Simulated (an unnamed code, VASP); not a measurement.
V: VASP and the unnamed code over several settings

```
CELL_PARAMETERS angstrom
-1.54405 1.54405 1.54405
1.54405 -1.54405 1.54405
1.54405 1.54405 -1.54405
ATOMIC_POSITIONS crystal
V 0.00000 0.00000 0.00000
```

Single points on this cell with VASP 6.6.1 and the unnamed code. Each row is one pair of runs. Alike in all rows: spin: collinear, typed start; k mesh: 12 × 12 × 12; smearing: fermi-dirac, width 0.05 eV; VASP's potentials, cutoff: VASP PAW PBE potentials, release 64 (V_sv), 520 eV.

| level | unnamed code's potentials, cutoff | gap on the k mesh at the Fermi level (eV), VASP | gap on the k mesh at the Fermi level (eV), the unnamed code | pressure (GPa), VASP | pressure (GPa), the unnamed code | net moment per atom (μB), VASP | net moment per atom (μB), the unnamed code |
| --- | --- | --- | --- | --- | --- | --- | --- |
| PBEsol+D4 | unnamed-code PAW, 420 eV | none | none | -21.3 | -21.5 | 0.00 | 0.00 |
| revPBE+D3(BJ) | unnamed-code PAW, 420 eV | none | none | -24.0 | -24.2 | 0.00 | 0.00 |
| r2SCAN+D3(BJ) | unnamed-code PAW, 500 eV | none | none | -19.1 | -18.1 | 0.00 | 0.60 |

Pressure (GPa): the two programs differ by at most 0.94; net moment per atom (μB): the two programs differ by at most 0.599.

A gap of «none» marks a metal or a gap that the smearing closes.

In some rows the two programs ended in different magnetic states.

Noted on the unnamed code's runs: the magnetic or orbital state may not be the lowest.

Wall times: revPBE+D3(BJ) single point in the unnamed code, 2.8 s on 2 threads. Between them, the runs used 1 to 2 threads of Arm Neoverse N1 or Intel Xeon 6975P-C (Granite Rapids). Each time covers all that its run computed. The hosts were shared, and the unnamed code was a development build.
